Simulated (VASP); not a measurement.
Ni, 4 atoms in the cell. The structure is hexagonal, space group P6_3/mmc (No. 194). The conventional cell has a = 2.479 Å, b = 2.479 Å, c = 8.123 Å, α = 90.00°, β = 90.00°, γ = 120.00°. Ni (site symmetry -3m) has 12 Ni at 2.48 Å within 3.3 Å. Ni (site symmetry -6m2) has 12 Ni at 2.48 Å within 3.3 Å. This isn't the form of Ni at room conditions, which is fcc.

| Quantity | Value |
| --- | --- |
| Program | VASP 6.6.1 |
| Task | single point |
| Functional | PBEsol |
| Potentials or basis | VASP PAW PBE potentials, release 64 (Ni) |
| Cutoff | 520 eV |
| k mesh | 17 × 17 × 5 |
| Occupations | fermi-dirac, width 0.05 eV |
| Spin | collinear spin, ferromagnetic start |
| Starting moments | [-0.657, -0.657, -0.669, -0.669] μB |
| Dipole correction | no |
| Further INCAR settings | ALGO = Normal; EDIFF = 1e-07; NBANDS = 32 |

Potentials or basis: VASP PAW PBE potentials, release 64 (Ni).

Launch:

```bash
$ cat potpaw_PBE.64/Ni/POTCAR > POTCAR
$ mpirun -np 1 vasp_std > vasp.out
```

Hardware: 1 thread of Intel(R) Xeon(R) 6975P-C (Granite Rapids), on a shared host.

**Question.** Estimate the wall time of this run.

**Answer.** Run time: 2.9 min on 1 thread of Intel(R) Xeon(R) 6975P-C (Granite Rapids), on a shared host, peak memory 0.29 GiB. Counts: scf iterations 19, k points 99.
